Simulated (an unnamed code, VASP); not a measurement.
## SrAl2O2: VASP beside the unnamed code

```
CELL_PARAMETERS angstrom
3.05294 0.00000 0.00000
-1.52647 2.64392 0.00000
0.00000 0.00000 8.33596
ATOMIC_POSITIONS crystal
Sr 0.00000 0.00000 0.00000
Al 0.33333 0.66667 0.63144
Al 0.66667 0.33333 0.36856
O 0.33333 0.66667 0.24431
O 0.66667 0.33333 0.75569
```

Change from the starting cell: species swapped into the MgZn2Sb2 type (P-3m1, No. 164).

Alike in both runs: functional PBE; k mesh 12 × 12 × 6; occupations gaussian, width 0.1 eV; no spin polarisation.

The unnamed code relaxed the structure, and its values are those at the end. VASP's run is a single point on that final structure, the one shown.

|  | VASP | unnamed code |
| --- | --- | --- |
| version | VASP 6.6.1 | unnamed code |
| potentials or method | VASP PAW PBE potentials, release 64 (Sr_sv, Al, O) | scalar-relativistic, plane waves, PAW |
| plane-wave cutoff (eV) | 520 | 420 |
| valence electrons in the cell | 28 | 28 |

The unnamed code gave:

```
gap on the k mesh at the Fermi level (eV) : none
pressure (GPa)                            : 0.0
rms of the force components (eV/Å)        : 0.000
```

Question: Estimate VASP's values.

Answer: gap on the k mesh at the Fermi level (eV): none; pressure (GPa): 0.2; rms of the force components (eV/Å): 0.010.

A gap of «none» marks a metal or a gap that the smearing closes.

Cost of the runs:

|  | VASP | unnamed code |
| --- | --- | --- |
| wall time | not given | 70 s |
| run on | 1 core | 1 thread |
| processor | Intel Xeon 8259CL | Intel Xeon at 2.7 GHz |
| launch command | `mpirun -np 1 vasp_std > vasp.out` | `dft run input.yaml --threads 1 --pin off --max-ram 2560MiB --backend cpu --events-out ev --progress --plain --runs-dir out` |

Each run was timed once on a shared host, so it is rough. The unnamed code's time covers its whole relaxation, of 8 steps. The unnamed code was a development build.
